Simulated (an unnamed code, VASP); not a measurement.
**BiSbTe2S: VASP beside the unnamed code**

```
CELL_PARAMETERS angstrom
4.67795 0.00000 0.00000
-2.33898 4.05123 0.00000
0.00000 0.00000 8.62528
ATOMIC_POSITIONS crystal
Sb 0.33333 0.66667 0.50000
Bi 0.33333 0.66667 0.00000
Te 0.66667 0.33333 0.50000
Te 0.00000 0.00000 0.00000
S 0.66667 0.33333 0.00000
```

Alike in both runs: task relaxation of cell and atoms; functional PBE; k mesh 6 × 6 × 2; occupations gaussian, width 0.1 eV; no spin polarisation.

|  | VASP | unnamed code |
| --- | --- | --- |
| version | VASP 6.6.1 | unnamed code |
| potentials or method | VASP PAW PBE potentials, release 64 (Sb, Bi_d, Te, S) | scalar-relativistic, plane waves, PAW |
| plane-wave cutoff (eV) | 600 | 420 |
| valence electrons in the cell | 38 | 68 |

```tsv
	VASP	unnamed code	unnamed code less VASP
gap on the k mesh at the Fermi level, each at its own relaxed structure (eV)	none	none	-
relaxed volume (Å³/atom)	31.35	31.29	-0.057
relaxed length of the cell vector where the two differ most in proportion (Å)	6.313	6.326	+0.0134
```

A gap of «none» marks a metal or a gap that the smearing closes. VASP's potentials hold 38 valence electrons a cell and the unnamed code's 68, so a difference there can come from the potentials and not from the codes.

The k mesh is coarse, so the values compare programs but aren't converged. Spin-orbit coupling is off throughout.

Run times:

|  | VASP | unnamed code |
| --- | --- | --- |
| wall time | not given | 158 s |
| run on | 1 core | 1 thread |
| processor | Intel Xeon 6975P-C (Granite Rapids) | AMD EPYC 7R43 (Zen 3) |
| launch command | `mpirun -np 1 vasp_std > vasp.out` | `dft run input.yaml --threads 1 --pin off --max-ram 2560MiB --backend cpu --events-out ev --progress --plain --runs-dir out` |

Each time is that of a single run on a shared host, so it is rough. The unnamed code's time covers its whole relaxation, of 10 steps. The unnamed code was a development build. These times show the scale of the cost.
